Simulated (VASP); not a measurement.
# Al24H2N24O in VASP: single point with HSE06+D3(BJ)

Aim: the single point of Al24H2N24O with HSE06+D3(BJ).

All numbers are computed with VASP 6.6.1; they aren't measurements. Logs are shortened: lines on timing, memory, paths and dates and some standing lists are left out, and cuts for length are marked.

**1. The cell of the first run**

The cell holds a slab with vacuum, 51 atoms: a = 9.336 Å, b = 9.964 Å, c = 19.093 Å, α = 90.00°, β = 90.00°, γ = 90.00°.

**2. Single point, HSE06+D3(BJ)**

File POSCAR:

```
Al24H2N24O
1.0
    9.3360000000      0.0000000000      0.0000000000
    0.0000000000      9.9640000000      0.0000000000
    0.0000000000      0.0000000000     19.0934280000
Al N O H
24 24 1 2
Direct
    0.1666670000      0.0000000000      0.1309350000
    0.0000000000      0.2500000000      0.1779860000
   -0.0000124100      0.0029539600      0.2775162800
    0.1687514800      0.2648219500      0.3076098300
    0.1666670000      0.5000000000      0.1309350000
    0.0000000000      0.7500000000      0.1779860000
    0.0000140500      0.5012479500      0.2782676300
    0.1670002700      0.7667848000      0.3068391700
    0.5000000000      0.0000000000      0.1309350000
    0.3333330000      0.2500000000      0.1779860000
    0.3326400600      0.0061480100      0.2766387800
    0.4999840900      0.2484744700      0.3239933500
    0.5000000000      0.5000000000      0.1309350000
    0.3333330000      0.7500000000      0.1779860000
    0.3291870800      0.5006886000      0.2746239400
    0.4999886400      0.7706168800      0.3050902000
    0.8333330000      0.0000000000      0.1309350000
    0.6666670000      0.2500000000      0.1779860000
    0.6673546400      0.0061467400      0.2766478300
    0.8312479900      0.2649235000      0.3076021500
    0.8333330000      0.5000000000      0.1309350000
    0.6666670000      0.7500000000      0.1779860000
    0.6707870500      0.5007116500      0.2746176000
    0.8330171800      0.7667178900      0.3068302700
    0.1666670000      0.1885000000      0.1309350000
    0.0000000000      0.4385000000      0.1779860000
   -0.0000220200      0.1921220400      0.2767723000
    0.1671967700      0.4422888000      0.3172046400
    0.1666670000      0.6885000000      0.1309350000
    0.0000000000      0.9385000000      0.1779860000
    0.0000280500      0.6907349800      0.2765153300
    0.1672427600      0.9431845600      0.3161260800
    0.5000000000      0.1885000000      0.1309350000
    0.3333330000      0.4385000000      0.1779860000
    0.3352356200      0.1945224500      0.2746501700
    0.5000128800      0.4403809100      0.3167832500
    0.5000000000      0.6885000000      0.1309350000
    0.3333330000      0.9385000000      0.1779860000
    0.3343031800      0.6897513800      0.2768043400
    0.4999752100      0.9460447200      0.3156879400
    0.8333330000      0.1885000000      0.1309350000
    0.6666670000      0.4385000000      0.1779860000
    0.6647844000      0.1945327000      0.2746768200
    0.8327851800      0.4423916000      0.3172125800
    0.8333330000      0.6885000000      0.1309350000
    0.6666670000      0.9385000000      0.1779860000
    0.6656761300      0.6897515400      0.2767951200
    0.8327626400      0.9431173600      0.3161050900
    0.4997961700      0.2182901800      0.4137673700
    0.4998670300      0.1244158300      0.4268804500
    0.4999953500      0.4701715700      0.3683109000
```

File INCAR.step1:

```
PREC = Accurate
ENCUT = 520
EDIFF = 1E-5
ISMEAR = 0
SIGMA = 0.03
LREAL = Auto
LASPH = T
NELM = 120
ALGO = Normal
ISIF = 2
LWAVE = T
GGA = PE
NBANDS = 131
GGA_COMPAT = F
NELMDL = -8
```

File INCAR.step2:

```
PREC = Accurate
ENCUT = 520
EDIFF = 1E-6
ISMEAR = 0
SIGMA = 0.03
LREAL = Auto
LASPH = T
NELM = 120
ALGO = Normal
ISIF = 2
LWAVE = F
LCHARG = T
GGA = PE
LHFCALC = T
HFSCREEN = 0.2079
PRECFOCK = Fast
IVDW = 12
VDW_S6 = 1.0
VDW_S8 = 2.31
VDW_A1 = 0.383
VDW_A2 = 5.685
LELF = T
LVHAR = T
ISTART = 1
NBANDS = 131
GGA_COMPAT = F
```

File KPOINTS:

```
Automatic mesh
0
Gamma
  1 1 1
```

Potentials or basis: VASP PAW PBE potentials, release 64 (Al, N, O, H).

On the command line:

```console
$ cat potpaw_PBE.64/Al/POTCAR potpaw_PBE.64/N/POTCAR potpaw_PBE.64/O/POTCAR potpaw_PBE.64/H/POTCAR > POTCAR
$ cp INCAR.step1 INCAR
$ mpirun -np 1 vasp_gam > vasp.out
$ cp INCAR.step2 INCAR
$ mpirun -np 1 vasp_gam > vasp.out
```

OUTCAR:

```text
PREC = Accurate
   ENCUT = 520
   EDIFF = 1E-6
   ISMEAR = 0
   LREAL = Auto
   LASPH = T
   NELM = 120
   ISIF = 2
   GGA = PE
   LHFCALC = T
   HFSCREEN = 0.2079
   PRECFOCK = Fast
   IVDW = 12
   ISTART = 1
 IVDW          = 12

 ion  position               nearest neighbor table
   1  0.167  0.000  0.131-  25 1.88  38 1.90  30 1.90  14 3.07  10 3.07   6 3.07   2 3.07   9 3.11
                            17 3.11  11 3.18   3 3.20
   2  0.000  0.250  0.178-  26 1.88  25 1.90  41 1.90  27 1.97  20 2.94   4 2.94   5 3.07  17 3.07
                             1 3.07  21 3.07   3 3.11  10 3.11  18 3.11   7 3.15
   3  1.000  0.003  0.278-  48 1.83  32 1.83  27 1.88  30 2.01   8 2.88  24 2.88   4 3.10  20 3.10
                            19 3.11  11 3.11   2 3.11   6 3.16  17 3.20   1 3.20
   4  0.169  0.265  0.308-  28 1.78  35 1.82  27 1.83  15 2.86   7 2.89  10 2.92   2 2.94  11 3.06
                             3 3.10  12 3.11  20 3.15
   5  0.167  0.500  0.131-  29 1.88  34 1.90  26 1.90  14 3.07  10 3.07   6 3.07   2 3.07  13 3.11
                            21 3.11  15 3.14   7 3.21
   6  0.000  0.750  0.178-  30 1.88  29 1.90  45 1.90  31 1.97  24 2.92   8 2.92   1 3.07  17 3.07
                            21 3.07   5 3.07  22 3.11  14 3.11   7 3.13   3 3.16
   7  0.000  0.501  0.278-  28 1.83  44 1.83  31 1.89  26 2.01  20 2.89   4 2.89  15 3.07  23 3.07
                            24 3.12   8 3.12   6 3.13   2 3.15   5 3.21  21 3.21
   8  0.167  0.767  0.307-  32 1.77  31 1.83  39 1.83   3 2.88  11 2.90  14 2.91   6 2.92  16 3.11
                            15 3.11  24 3.12   7 3.12
   9  0.500  0.000  0.131-  33 1.88  38 1.90  46 1.90  22 3.07  10 3.07  14 3.07  18 3.07  17 3.11
                             1 3.11  11 3.19  19 3.19
  10  0.333  0.250  0.178-  34 1.88  25 1.90  33 1.90  35 1.93   4 2.92   1 3.07   5 3.07   9 3.07
                            13 3.07  11 3.07  15 3.11   2 3.11  18 3.11  12 3.19
  11  0.333  0.006  0.277-  32 1.83  40 1.83  35 1.88  38 2.00  16 2.87   8 2.90  12 3.01   4 3.06
                            10 3.07   3 3.11  19 3.12  14 3.17   1 3.18   9 3.19
  12  0.500  0.248  0.324-  49 1.74  35 1.88  43 1.88  36 1.92  11 3.01  19 3.01   4 3.11  20 3.11
                            15 3.12  23 3.12  10 3.19  18 3.19
  13  0.500  0.500  0.131-  37 1.88  34 1.90  42 1.90  22 3.07  10 3.07  14 3.07  18 3.07   5 3.11
                            21 3.11  23 3.17  15 3.17
  14  0.333  0.750  0.178-  38 1.88  29 1.90  37 1.90  39 1.98  16 2.89   8 2.91   1 3.07   5 3.07
                            13 3.07   9 3.07  15 3.09   6 3.11  22 3.11  11 3.17
  15  0.329  0.501  0.275-  28 1.81  36 1.88  39 1.88  34 1.95   4 2.86   7 3.07  14 3.09  10 3.11
                             8 3.11  12 3.12   5 3.14  13 3.17  16 3.18  23 3.19
  16  0.500  0.771  0.305-  40 1.76  39 1.83  47 1.83  11 2.87  19 2.87  14 2.89  22 2.89   8 3.11
                            24 3.11  23 3.18  15 3.18
  17  0.833  0.000  0.131-  41 1.88  46 1.90  30 1.90  22 3.07  18 3.07   6 3.07   2 3.07   9 3.11
                             1 3.11  19 3.19   3 3.20
  18  0.667  0.250  0.178-  42 1.88  41 1.90  33 1.90  43 1.93  20 2.92  17 3.07  21 3.07  13 3.07
                             9 3.07  19 3.07  23 3.11   2 3.11  10 3.11  12 3.19
  19  0.667  0.006  0.277-  48 1.83  40 1.83  43 1.88  46 2.00  16 2.87  24 2.90  12 3.01  20 3.06
                            18 3.07   3 3.11  11 3.12  22 3.17  17 3.19   9 3.19
  20  0.831  0.265  0.308-  44 1.78  43 1.82  27 1.83  23 2.86   7 2.89  18 2.92   2 2.94  19 3.06
                             3 3.10  12 3.11   4 3.15
  21  0.833  0.500  0.131-  45 1.88  42 1.90  26 1.90  22 3.07  18 3.07   6 3.07   2 3.07  13 3.11
[... 16 lines left out ...]
  34  0.333  0.438  0.178-  10 1.88   5 1.90  13 1.90  15 1.95
  35  0.335  0.195  0.275-   4 1.82  11 1.88  12 1.88  10 1.93
  36  0.500  0.440  0.317-  51 1.03  23 1.88  15 1.88  12 1.92
  37  0.500  0.688  0.131-  13 1.88  14 1.90  22 1.90
  38  0.333  0.938  0.178-  14 1.88   1 1.90   9 1.90  11 2.00
  39  0.334  0.690  0.277-  16 1.83   8 1.83  15 1.88  14 1.98
  40  0.500  0.946  0.316-  16 1.76  11 1.83  19 1.83
  41  0.833  0.188  0.131-  17 1.88  18 1.90   2 1.90
  42  0.667  0.438  0.178-  18 1.88  21 1.90  13 1.90  23 1.95
  43  0.665  0.195  0.275-  20 1.82  19 1.88  12 1.88  18 1.93
  44  0.833  0.442  0.317-  20 1.78  23 1.81   7 1.83
  45  0.833  0.688  0.131-  21 1.88  22 1.90   6 1.90
  46  0.667  0.938  0.178-  22 1.88  17 1.90   9 1.90  19 2.00
  47  0.666  0.690  0.277-  16 1.83  24 1.83  23 1.88  22 1.98
  48  0.833  0.943  0.316-  24 1.77   3 1.83  19 1.83
  49  0.500  0.218  0.414-  50 0.97  12 1.74
  50  0.500  0.124  0.427-  49 0.97
  51  0.500  0.470  0.368-  36 1.03

  LATTYP: Found a simple orthorhombic cell.
 ALAT       =     9.3360000000
[... 182 lines left out ...]

 Subroutine IBZKPT returns following result:
 ===========================================

 Found      1 irreducible k-points:

 Following reciprocal coordinates:
            Coordinates               Weight
  0.000000  0.000000  0.000000      1.000000
   k-points           NKPTS =      1   k-points in BZ     NKDIM =      1   number of bands    NBANDS=    131
   number of dos      NEDOS =    301   number of ions     NIONS =     51
   total plane-waves  NPLWV = 806400
   dimension x,y,z NGX =    70 NGY =   80 NGZ =  144
   dimension x,y,z NGXF=   140 NGYF=  160 NGZF=  288
   ions per type =              24  24   1   2
   NGX,Y,Z   is equivalent  to a cutoff of  12.46, 13.35, 12.54 a.u.
   NGXF,Y,Z  is equivalent  to a cutoff of  24.93, 26.70, 25.08 a.u.
 SYSTEM =  unknown system
   PREC   = accura    normal or accurate (medium, high low for compatibility)
   ISTART =      1    job   : 0-new  1-cont  2-samecut
   ICHARG =      0    charge: 1-file 2-atom 10-const
   ISPIN  =      1    spin polarized calculation?
   LNONCOLLINEAR =      F non collinear calculations
   LSORBIT =      F    spin-orbit coupling
   LASPH  =      T    aspherical Exc in radial PAW
   ENCUT  =  520.0 eV  38.22 Ry    6.18 a.u.  17.36 18.53 35.50*2*pi/ulx,y,z
   NELM   =    120;   NELMIN=  2; NELMDL=  0     # of ELM steps
   EDIFF  = 0.1E-05   stopping-criterion for ELM
   LREAL  =      T    real-space projection
   EDIFFG = 0.1E-04   stopping-criterion for IOM
   NSW    =      0    number of steps for IOM
   IBRION =     -1    ionic relax: 0-MD 1-quasi-New 2-CG
   NFREE  =      0    steps in history (QN), initial steepest desc. (CG)
   ISIF   =      2    stress and relaxation
   ISYM   =      3    0-nonsym 1-usesym 2-fastsym
   POTIM  = 0.5000    time-step for ionic-motion
   TEBEG  =    0.0;   TEEND  =   0.0 temperature during run
   PSTRESS=    0.0 pullay stress
   NELECT =     200.0000    total number of electrons
   NUPDOWN=      -1.0000    fix difference up-down
   EMIN   =  10.00;   EMAX   =-10.00  energy-range for DOS
   EFERMI =   0.00;   METHOD = LEGACY
   ISMEAR =     0;   SIGMA  =   0.03  broadening in eV -4-tet -1-fermi 0-gaus
   EFERMI_NEDOS =   21; number of points for ismear=-14 and -15
   IALGO  =     38    algorithm
   IMIX   =      1    mixing-type and parameters
     AMIX     =   0.40;   BMIX     =  1.00
     AMIX_MAG =   1.60;   BMIX_MAG =  1.00
  volume/ion in A,a.u.               =      34.83       235.02
  Fermi-wavevector in a.u.,A,eV,Ry     =   0.790543  1.493909  8.503067  0.624958
  Thomas-Fermi vector in A             =   1.895905
   LORBIT       =      0    0 simple, 1 ext, 2 COOP (PROOUT), +10 PAW based schemes
   GGA     = PE    functional components
   LHFCALC =     T    Hartree Fock is set to
   PRECFOCK=fast      Normal, Fast or Accurate (Low or Medium for compatibility)
   ENCUT4O =  -1.0   cutoff for four orbital integrals eV
   NKREDX  =     1    reduce k-point grid by
   NKREDY  =     1    reduce k-point grid by
   NKREDZ  =     1    reduce k-point grid by
   AEXX    =    0.2500 exact exchange contribution
   HFSCREEN=    0.2079 screening length (either q_TF or 0.3 A-1)
   HFSCREENC=   0.2079 screening length for correlation (either q_TF or 0.3 A-1)
   ENCUTFOCK=  -1.0 apply spherical cutoff to Coloumb kernel
   IVDW    =    12    specifies the selected vdW correction
   LEPSILON=     F    determine dielectric tensor
   LRPA    =     F    only Hartree local field effects (RPA)
 non-spin polarized calculation
 Gauss-broadening in eV      SIGMA  =   0.03
  energy-cutoff  :      520.00
  volume of cell :     1776.15
 maximum number of plane-waves:     23895
 NGX is ok and might be reduce to    70
  NGX = 36; NGY = 40; NGZ = 80

 number of electron     199.9999993 magnetization

 Free energy of the ion-electron system (eV)
  ---------------------------------------------------
  ext. energy  EPLUGINS =         0.00000000
  ---------------------------------------------------
  free energy    TOTEN  =      -408.70788348 eV

  energy without entropy =     -408.70788348  energy(sigma->0) =     -408.70788348

 E-fermi :  -2.3937     XC(G=0):  -3.5293

 val. band max:       -2.5368523905   @ k =   0.0000   0.0000   0.0000
 cond. band min:      -0.0425779661   @ k =   0.0000   0.0000   0.0000
 fundamental gap:      2.4942744244
 Fermi energy:        -2.3937224816

 k-point     1 :       0.0000    0.0000    0.0000
  band No.  band energies     occupation
      1     -22.2665      2.00000
      2     -19.5379      2.00000
      3     -18.9826      2.00000
      4     -18.7039      2.00000
      5     -18.5478      2.00000
      6     -18.4162      2.00000
[... 104 lines left out ...]
    111       2.7445      0.00000
    112       2.8578      0.00000
 [bands above 112 left out]

------------------------ aborting loop because EDIFF is reached ----------------------------------------

 Edisp (eV)   -8.98789

 E8    (eV) :    -5.6280

  FORCE on cell =-STRESS in cart. coord.  units (eV):
  Direction    XX          YY          ZZ          XY          YZ          ZX
  --------------------------------------------------------------------------------------
  -------------------------------------------------------------------------------------
  Total      -5.56929   -30.81426   -27.71267    -0.00162    -5.62777     0.00642
  in kB      -5.02380   -27.79610   -24.99830    -0.00146    -5.07655     0.00579
  external pressure =      -19.27 kB  Pullay stress =        0.00 kB

 VOLUME and BASIS-vectors are now :
 -----------------------------------------------------------------------------
  energy-cutoff  :      520.00
  volume of cell :     1776.15
      direct lattice vectors                 reciprocal lattice vectors
     9.336000000  0.000000000  0.000000000     0.107112254  0.000000000  0.000000000
     0.000000000  9.964000000  0.000000000     0.000000000  0.100361301  0.000000000
     0.000000000  0.000000000 19.093428000     0.000000000  0.000000000  0.052374042

 POSITION                                       TOTAL-FORCE (eV/Angst)
 -----------------------------------------------------------------------------------
      1.55600      0.00000      2.50000         0.000181      1.664581      2.853560
      0.00000      2.49100      3.39836         0.000199     -1.293465     -1.994633
      9.33588      0.02943      5.29874         0.000569     -0.008335      0.082191
      1.57546      2.63869      5.87333         0.000052      0.123808     -0.193186
      1.55600      4.98200      2.50000        -0.143202      1.580951      2.843715
      0.00000      7.47300      3.39836         0.000772     -1.191891     -2.040262
[... 43 lines left out ...]
      4.66676      1.23968      8.15061        -0.000434      0.413765     -0.104568
      4.66796      4.68479      7.03232         0.000360     -0.111241     -0.291142
 -----------------------------------------------------------------------------------
    total drift:                               -0.000806      0.045202      0.002165

  FREE ENERGIE OF THE ION-ELECTRON SYSTEM (eV)
  ---------------------------------------------------
  free  energy   TOTEN  =      -417.6957705305 eV

  energy  without entropy=     -417.6957705305  energy(sigma->0) =     -417.69577053
```

Wall time 38 min (1 thread of Intel Xeon Platinum 8259CL at 2.50GHz (Skylake/Cascade Lake), shared host); peak memory 1.7 GiB.

Results:

| Item | Value |
| --- | --- |
| Free energy | -417.6958 eV |
| Largest force | 3.328 eV/Å |
| Band gap on the k mesh | 2.49 eV |
| Dispersion energy per atom | -0.176 eV |

Forces on the atoms (eV/Å):
```
Al   0.000  1.665  2.854
Al   0.000 -1.293 -1.995
Al   0.001 -0.008  0.082
Al   0.000  0.124 -0.193
Al  -0.143  1.581  2.844
Al   0.001 -1.192 -2.040
Al   0.000 -0.015  0.081
Al  -0.006  0.127 -0.181
Al   0.000  1.772  2.817
Al   0.293 -1.445 -1.723
Al   0.010 -0.013  0.079
Al   0.000  0.005  0.027
Al   0.000  1.580  2.718
Al  -0.047 -1.110 -2.162
Al  -0.044 -0.017  0.074
Al   0.002  0.121 -0.158
Al   0.000  1.664  2.854
Al  -0.293 -1.446 -1.722
Al  -0.010 -0.015  0.080
Al   0.002  0.121 -0.192
Al   0.144  1.581  2.844
Al   0.047 -1.109 -2.162
Al   0.044 -0.017  0.074
Al   0.004  0.130 -0.181
N   -0.047 -0.535  0.940
N    0.000  0.255 -1.389
N    0.000  0.083  0.003
N    0.008 -0.159 -0.288
N    0.055 -0.653  1.035
N    0.000  0.164 -1.466
N    0.000  0.099  0.003
N   -0.003 -0.185 -0.272
N    0.000 -0.582  0.751
N    0.187  0.324 -1.360
N   -0.088  0.032  0.042
N   -0.004  0.072  0.061
N    0.000 -0.673  1.043
N   -0.014  0.100 -1.489
N    0.002  0.102 -0.017
N    0.005 -0.196 -0.271
N    0.047 -0.535  0.940
N   -0.186  0.323 -1.360
N    0.086  0.032  0.041
N   -0.004 -0.163 -0.289
N   -0.055 -0.653  1.036
N    0.013  0.101 -1.489
N   -0.002  0.104 -0.016
N   -0.001 -0.184 -0.270
O    0.001 -0.369 -0.243
H    0.000  0.414 -0.105
H    0.000 -0.111 -0.291
```

Levels at points of the mesh, in eV from the valence-band top:
```
           k point  band 97  band 98  band 99  band 100  band 101  band 102  band 103  band 104
(0.00, 0.00, 0.00)    -0.10    -0.06    -0.05      0.00      2.49      2.96      3.68      3.69
```

Caveat: the k points lie up to 0.67 Å⁻¹ apart; there is no dipole correction, which matters where the two faces differ; the PAW data sets were made with another functional, which shifts forces and pressure a little.
